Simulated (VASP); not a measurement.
# GeN (F-43m) in VASP: relaxation of cell and atoms with PBE

Aim: the relaxation of cell and atoms of GeN with PBE.

Program: VASP 6.6.1. These are calculated values, not measurements. Logs are shortened: lines on timing, memory, paths and dates and some standing lists are left out, and cuts for length are marked.

### 1 The cell of the first run

The structure is cubic, space group F-43m (No. 216). The conventional cell has a = 5.212 Å, b = 5.212 Å, c = 5.212 Å, α = 90.00°, β = 90.00°, γ = 90.00°. Within 3.0 Å of Ge (site symmetry -43m) lie 4 N at 2.26 Å. Within 3.0 Å of N (site symmetry -43m) lie 4 Ge at 2.26 Å.

The cell was generated, and may not be a known phase.

### 2 Relaxation of cell and atoms, PBE

INCAR reads:

```
SYSTEM = GeN
PREC     = Accurate       ! precision mode
ENCUT    = 1330           ! plane-wave cutoff, eV
EDIFF    = 1E-7           ! SCF threshold, eV
ISMEAR   = 0              ! smearing method
SIGMA    = 0.2            ! smearing width, eV
LREAL    = .FALSE.        ! projectors in reciprocal space
LASPH    = .TRUE.         ! aspherical terms in the spheres
NELM     = 120            ! most SCF steps
ALGO     = Normal         ! electronic algorithm
ISIF     = 3              ! what is computed and relaxed
LWAVE    = .FALSE.        ! write WAVECAR
LCHARG   = .FALSE.        ! write CHGCAR
GGA      = PE             ! functional
IBRION   = 2              ! ionic algorithm
NSW      = 36             ! ionic steps
EDIFFG   = -0.08          ! ionic threshold
GGA_COMPAT= .FALSE.      
NELMIN   = 4
```

KPOINTS reads:

```
regular mesh
0
G
  6 6 6
  0 0 0
```

POSCAR reads:

```
GeN
1.0
    0.0000000000      2.6059870500      2.6059870500
    2.6059870500      0.0000000000      2.6059870500
    2.6059870500      2.6059870500      0.0000000000
Ge N
1 1
Direct
    0.0000000000      0.0000000000      0.0000000000
    0.7500000000      0.7500000000      0.7500000000
```

Potentials or basis: VASP PAW PBE potentials, release 64 (Ge_d, N_h).

On the command line:

```console
cat potpaw_PBE.64/Ge_d/POTCAR potpaw_PBE.64/N_h/POTCAR > POTCAR
mpirun -np 1 vasp_std > vasp.out
```

OUTCAR:

```text
SYSTEM = GeN
   PREC = Accurate
   ENCUT = 1330
   EDIFF = 1E-7
   ISMEAR = 0
   LREAL = .FALSE.
   LASPH = .TRUE.
   NELM = 120
   ISIF = 3
   GGA = PE
   IBRION = 2
   NSW = 36
   EDIFFG = -0.08
   NELMIN = 4

 ion  position               nearest neighbor table
   1  0.000  0.000  0.000-
   2  0.750  0.750  0.750-

  LATTYP: Found a face centered cubic cell.
 ALAT       =     5.2119741000

  Lattice vectors:

 A1 = (   0.0000000000,   2.6059870500,   2.6059870500)
 A2 = (   2.6059870500,   0.0000000000,   2.6059870500)
 A3 = (   2.6059870500,   2.6059870500,   0.0000000000)

Analysis of symmetry for initial positions (statically):
=====================================================================
 Subroutine PRICEL returns:
 Original cell was already a primitive cell.

 Routine SETGRP: Setting up the symmetry group for a
 face centered cubic supercell.

 Subroutine GETGRP returns: Found 24 space group operations
 (whereof 24 operations were pure point group operations)
 out of a pool of 48 trial point group operations.

The static configuration has the point symmetry T_d .

Analysis of symmetry for dynamics (positions and initial velocities):
=====================================================================
 Subroutine PRICEL returns:
 Original cell was already a primitive cell.

 Routine SETGRP: Setting up the symmetry group for a
 face centered cubic supercell.

 Subroutine GETGRP returns: Found 24 space group operations
 (whereof 24 operations were pure point group operations)
 out of a pool of 48 trial point group operations.

The dynamic configuration has the point symmetry T_d .

 Subroutine INISYM returns: Found 24 space group operations
 (whereof 24 operations are pure point group operations),
 and found     1 'primitive' translations

----------------------------------------------------------------------------------------

                                     Primitive cell

  volume of cell :      35.3954

  direct lattice vectors                    reciprocal lattice vectors
     0.000000000  2.605987050  2.605987050    -0.191865881  0.191865881  0.191865881
     2.605987050  0.000000000  2.605987050     0.191865881 -0.191865881  0.191865881
     2.605987050  2.605987050  0.000000000     0.191865881  0.191865881 -0.191865881

  length of vectors
     3.685422229  3.685422229  3.685422229     0.332321453  0.332321453  0.332321453

  position of ions in fractional coordinates (direct lattice)
     0.000000000  0.000000000  0.000000000
     0.750000000  0.750000000  0.750000000

  ion indices of the primitive-cell ions
   primitive index   ion index
                 1           1
                 2           2

----------------------------------------------------------------------------------------

 KPOINTS: regular mesh

Automatic generation of k-mesh.
 Grid dimensions read from file:
 generate k-points for:    6    6    6

 Generating k-lattice:

  Cartesian coordinates                     Fractional coordinates (reciprocal lattice)
    -0.031977647  0.031977647  0.031977647     0.166666667  0.000000000  0.000000000
     0.031977647 -0.031977647  0.031977647     0.000000000  0.166666667  0.000000000
     0.031977647  0.031977647 -0.031977647     0.000000000  0.000000000  0.166666667

  Length of vectors
     0.055386909  0.055386909  0.055386909

  Shift w.r.t. Gamma in fractional coordinates (k-lattice)
     0.000000000  0.000000000  0.000000000

 Subroutine IBZKPT returns following result:
 ===========================================

 Found     16 irreducible k-points:

[... 70 lines left out ...]
  energy-cutoff  :     1330.00
  volume of cell :       35.40
 maximum number of plane-waves:      3924
 NGX is ok and might be reduce to    48

--------------------------------------- Ionic step        1  -------------------------------------------

 number of electron      19.0000000 magnetization

 Free energy of the ion-electron system (eV)
  ---------------------------------------------------
  ext. energy  EPLUGINS =         0.00000000
  ---------------------------------------------------
  free energy    TOTEN  =       -11.28486553 eV

  energy without entropy =      -11.27417144  energy(sigma->0) =      -11.27951848

 E-fermi :   4.1235     XC(G=0):  -9.7058

 val. band max:        3.9218155777   @ k =   0.5000   0.1667   0.0000
 cond. band min:       4.2697432780   @ k =   0.5000   0.5000   0.0000
 fundamental gap:      0.3479277003
 Fermi energy:         4.1234954798

 k-point     1 :       0.0000    0.0000    0.0000
  band No.  band energies     occupation
      1     -21.0602      2.00000
      2     -21.0602      2.00000
      3     -21.0602      2.00000
      4     -21.0441      2.00000
      5     -21.0441      2.00000
      6     -11.3858      2.00000
      7      -0.4974      2.00000
      8       1.9056      2.00000
      9       1.9056      2.00000
     10       1.9056      2.00000
     11       7.9041      0.00000
     12       7.9041      0.00000
     13       7.9041      0.00000
[... 226 lines left out ...]
  band No.  band energies     occupation
      1     -21.0716      2.00000
      2     -21.0494      2.00000
      3     -21.0485      2.00000
      4     -21.0418      2.00000
      5     -21.0399      2.00000
      6      -9.6678      2.00000
      7      -4.3046      2.00000
      8      -0.3074      2.00000
      9      -0.2656      2.00000
     10       5.3597      0.00000
     11       5.7771      0.00000
     12       8.8078      0.00000
     13      10.5666      0.00000

------------------------ aborting loop because EDIFF is reached ----------------------------------------

  FORCE on cell =-STRESS in cart. coord.  units (eV):
  Direction    XX          YY          ZZ          XY          YZ          ZX
  --------------------------------------------------------------------------------------
  -------------------------------------------------------------------------------------
  Total       -3.2696143     -3.2696143     -3.2696143      0.0000000      0.0000000      0.0000000
  in kB     -147.9995356   -147.9995356   -147.9995356      0.0000000      0.0000000      0.0000000
  external PRESSURE =    -147.9995356 kB  Pullay stress =       0.0000000 kB

 VOLUME and BASIS-vectors are now :
 -----------------------------------------------------------------------------
  energy-cutoff  :     1330.00
  volume of cell :       35.40
      direct lattice vectors                 reciprocal lattice vectors
     0.000000000  2.605987050  2.605987050    -0.191865881  0.191865881  0.191865881
     2.605987050  0.000000000  2.605987050     0.191865881 -0.191865881  0.191865881
     2.605987050  2.605987050  0.000000000     0.191865881  0.191865881 -0.191865881

 POSITION                                       TOTAL-FORCE (eV/Angst)
 -----------------------------------------------------------------------------------
      0.00000      0.00000      0.00000         0.000000      0.000000      0.000000
      3.90898      3.90898      3.90898        -0.000000     -0.000000     -0.000000
 -----------------------------------------------------------------------------------
    total drift:                               -0.000000     -0.000000     -0.000000

  FREE ENERGIE OF THE ION-ELECTRON SYSTEM (eV)
  ---------------------------------------------------
  free  energy   TOTEN  =       -11.2848655303 eV

  energy  without entropy=      -11.2741714368  energy(sigma->0) =      -11.27951848

--------------------------------------- Ionic step        2  -------------------------------------------

 number of electron      19.0000001 magnetization

 Free energy of the ion-electron system (eV)
  ---------------------------------------------------
  ext. energy  EPLUGINS =         0.00000000
  ---------------------------------------------------
  free energy    TOTEN  =       -11.68038940 eV

  energy without entropy =      -11.63652016  energy(sigma->0) =      -11.65845478

 E-fermi :   7.1961     XC(G=0): -10.9711

 val. band max:        7.1840589338   @ k =  -0.3333   0.1667   0.0000
 cond. band min:       7.2138171161   @ k =   0.5000   0.3333   0.0000
 fundamental gap:      0.0297581824
 Fermi energy:         7.1961138925

 k-point     1 :       0.0000    0.0000    0.0000
  band No.  band energies     occupation
      1     -18.7109      2.00000
      2     -18.7109      2.00000
      3     -18.7109      2.00000
      4     -18.6629      2.00000
      5     -18.6629      2.00000
      6     -10.9576      2.00000
      7       3.2157      2.00000
      8       3.6723      2.00000
      9       3.6723      2.00000
     10       3.6723      2.00000
     11      11.1961      0.00000
     12      11.1961      0.00000
     13      11.1961      0.00000
[... 226 lines left out ...]
  band No.  band energies     occupation
      1     -18.7474      2.00000
      2     -18.6798      2.00000
      3     -18.6798      2.00000
      4     -18.6620      2.00000
      5     -18.6530      2.00000
      6      -8.3513      2.00000
      7      -2.7874      2.00000
      8       0.7879      2.00000
      9       0.8400      2.00000
     10       8.2117      0.00000
     11       8.8481      0.00000
     12      12.5198      0.00000
     13      14.1683      0.00000

------------------------ aborting loop because EDIFF is reached ----------------------------------------

  FORCE on cell =-STRESS in cart. coord.  units (eV):
  Direction    XX          YY          ZZ          XY          YZ          ZX
  --------------------------------------------------------------------------------------
  -------------------------------------------------------------------------------------
  Total        0.1140375      0.1140375      0.1140375     -0.0000000      0.0000000     -0.0000000
  in kB        6.6045793      6.6045793      6.6045793     -0.0000000      0.0000000     -0.0000000
  external PRESSURE =       6.6045793 kB  Pullay stress =       0.0000000 kB

 VOLUME and BASIS-vectors are now :
 -----------------------------------------------------------------------------
  energy-cutoff  :     1330.00
  volume of cell :       27.66
      direct lattice vectors                 reciprocal lattice vectors
    -0.000000000  2.400459533  2.400459533    -0.208293451  0.208293451  0.208293451
     2.400459533  0.000000000  2.400459533     0.208293451 -0.208293451  0.208293451
     2.400459533  2.400459533  0.000000000     0.208293451  0.208293451 -0.208293451

 POSITION                                       TOTAL-FORCE (eV/Angst)
 -----------------------------------------------------------------------------------
      2.40046      2.40046      0.00000        -0.000000     -0.000000     -0.000000
      3.60069      3.60069      3.60069         0.000000      0.000000      0.000000
 -----------------------------------------------------------------------------------
    total drift:                                0.000000      0.000000     -0.000000

  FREE ENERGIE OF THE ION-ELECTRON SYSTEM (eV)
  ---------------------------------------------------
  free  energy   TOTEN  =       -11.6803894012 eV

  energy  without entropy=      -11.6365201590  energy(sigma->0) =      -11.65845478

 reached required accuracy - stopping structural energy minimisation
```

It took 84 s on 1 thread of Intel Xeon Platinum 8375C at 2.90GHz (Ice Lake), shared host; peak memory 0.35 GiB.

Results:

| Quantity | Value |
| --- | --- |
| Free energy | -11.6804 eV |
| Relaxed volume | 13.83 Å³/atom |
| Relaxed cell | a = 3.395 Å, b = 3.395 Å, c = 3.395 Å, α = 60.00°, β = 60.00°, γ = 60.00° |
| Space group after relaxing (to 0.1 Å) | F-43m (No. 216) |
| Energy gained by relaxing | 197.8 meV/atom |
| Ionic steps | 2 |
| Pressure after relaxing | 0.7 GPa |
| Band gap on the k mesh | zero (an odd number of electrons rules out a gap without spin polarisation) |

The path:
```csv
step,energy change (eV),largest force (eV/Å),pressure (GPa),volume (Å³)
1,0.0000,0.0000,-14.80,35.40
2,-0.3955,0.0000,0.66,27.66
```

Final structure:
```cif
data_structure
_symmetry_space_group_name_H-M 'P 1'
_symmetry_Int_Tables_number 1
_cell_length_a 3.3948
_cell_length_b 3.3948
_cell_length_c 3.3948
_cell_angle_alpha 60.000
_cell_angle_beta 60.000
_cell_angle_gamma 60.000
_cell_volume 27.66
loop_
_atom_site_label
_atom_site_type_symbol
_atom_site_fract_x
_atom_site_fract_y
_atom_site_fract_z
_atom_site_occupancy
Ge1 Ge 0.00000 0.00000 0.00000 1
N1 N 0.75000 0.75000 0.75000 1
```

Levels at points of the mesh, in eV from the Fermi level:
```csv
k point,band 6,band 7,band 8,band 9,band 10,band 11,band 12,band 13
"(0.00, 0.00, 0.00)",-18.15,-3.98,-3.52,-3.52,-3.52,4.00,4.00,4.00
"(0.50, 0.00, 0.00)",-16.27,-10.27,-4.36,-4.36,-1.45,4.20,4.60,4.60
"(0.50, 0.50, 0.00)",-15.59,-10.18,-5.77,-5.77,-0.85,0.64,7.18,7.54
```

Caveat: the volume moved by over 15 % at a fixed basis, so the end points are rough; an odd number of electrons without spin polarisation forces a metal; a magnetic or distorted state may lie lower.

The gap in the log of VASP goes by the Fermi energy; the results here count the filled bands.